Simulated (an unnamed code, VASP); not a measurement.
**Two plane-wave programs on MgBe2SeO2**

```
Mg Be Se O
1.0
     2.34007   -6.96155    0.00000
     2.34007    6.96155    0.00000
     0.00000    0.00000    2.59335
Mg Be Se O
1 2 1 2
Direct
  0.50000 0.50000 0.50000
  0.50000 0.00000 0.50000
  0.00000 0.50000 0.50000
  0.00000 0.00000 0.00000
  0.73386 0.26614 0.00000
  0.26614 0.73386 0.00000
```

Change from the starting cell: species swapped into the CeAlCu2Ni2 type (Cmmm, No. 65).

Alike in both runs: task relaxation of cell and atoms; functional PBE; k mesh 4 × 4 × 6; occupations gaussian, width 0.1 eV; no spin polarisation.

|  | VASP | unnamed code |
| --- | --- | --- |
| version | VASP 6.6.1 | unnamed code |
| potentials or method | VASP PAW PBE potentials, release 64 (Mg, Be, Se, O), cutoff 600 eV | scalar-relativistic, plane waves, PAW |
| valence electrons in the cell | 24 | 42 |

|  | VASP | unnamed code | unnamed code less VASP |
| --- | --- | --- | --- |
| gap on the k mesh at the Fermi level, each at its own relaxed structure (eV) | none | none | - |
| relaxed volume (Å³/atom) | 16.35 | 15.75 | -0.600 |
| relaxed cell length with the largest relative difference (Å) | 8.457 | 8.179 | -0.2771 |

A gap of «none» marks a metal or a gap that the smearing closes. VASP's potentials hold 24 valence electrons a cell and the unnamed code's 42, so a difference there can come from the potentials and not from the codes.

The k mesh is coarse, so the values compare programs but aren't converged. Noted on VASP's run: the volume moved by over 15 %.

Cost of the runs:

- unnamed code: 25 s of wall time on 1 thread of an Intel Xeon 6975P-C (Granite Rapids), started by `dft run input.yaml --threads 1 --pin off --max-ram 2560MiB --backend cpu --events-out ev --progress --plain --runs-dir out`.

Each time is that of a single run on a host shared with other jobs, which can slow it. The unnamed code's time covers its whole relaxation, of 10 steps. The unnamed code was a development build.
